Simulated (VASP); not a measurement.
Wanted: the native input for a VASP 6.6.1 run.

```
Task                   : single point
Functional             : PBE
Potentials or basis    : VASP PAW PBE potentials, release 64 (B, N)
Cutoff                 : 520 eV
k mesh                 : 10 × 10 × 2
Occupations            : gaussian, width 0.05 eV
Spin                   : no spin polarisation
Dipole correction      : no
Further INCAR settings : ALGO = Normal; EDIFF = 1e-07; NBANDS = 36
```

The structure of BN lies in POSCAR:

```
BN
1.0
   -2.5539396017      0.0000000000      0.0000000000
    1.2769698009     -2.2117765748      0.0000000000
   -0.9577273506      0.5529441437     12.6805650000
B N
6 6
Direct
    0.2760730000      0.7239270000      0.2290413333
    0.1927396667      0.8072603333      0.5623746667
    0.1094063333      0.8905936667      0.8957080000
    0.6510730000      0.3489270000      0.0623746667
    0.5677396667      0.4322603333      0.3957080000
    0.4844063333      0.5155936667      0.7290413333
    0.3072770000      0.6927230000      0.1042253333
    0.2239436667      0.7760563333      0.4375586667
    0.1406103333      0.8593896667      0.7708920000
    0.4322770000      0.5677230000      0.9375586667
    0.5989436667      0.4010563333      0.2708920000
    0.5156103333      0.4843896667      0.6042253333
```

This cell differs from its parent crystal: the part above a cut slid along it.

These files were run (other wordings do the same):

INCAR

```
  ALGO = Normal
  EDIFF = 1E-7
  ENCUT = 520
  GGA = PE
  ISIF = 2
  ISMEAR = 0
  LASPH = T
  LCHARG = F
  LREAL = F
  LWAVE = F
  NBANDS = 36
  NELM = 80
  PREC = Accurate
  SIGMA = 0.05
```

KPOINTS

```
k-points
0
Gamma
  10 10 2
```

Potentials or basis: VASP PAW PBE potentials, release 64 (B, N).

Launch:

```sh
$ cat potpaw_PBE.64/B/POTCAR potpaw_PBE.64/N/POTCAR > POTCAR
$ mpirun -np 1 vasp_std > vasp.out
```

Results of the run:

| Quantity | Value |
| --- | --- |
| Pressure | 2.8 GPa |
| Largest force | 4.832 eV/Å |
| Band gap on the k mesh | 2.65 eV (least direct gap 3.56 eV) |

Caveat: the cell differs from its parent crystal (the part above a cut slid along it); the stress differs along the axes, from -6 to 18 GPa; forces of over 1 eV/Å act on the atoms, so gaps and moduli don't describe the material at rest.

Run time: 2.7 min on 1 thread of Intel(R) Xeon(R) Platinum 8124M CPU @ 3.00GHz (Skylake/Cascade Lake) (shared host), peak memory 0.25 GiB.
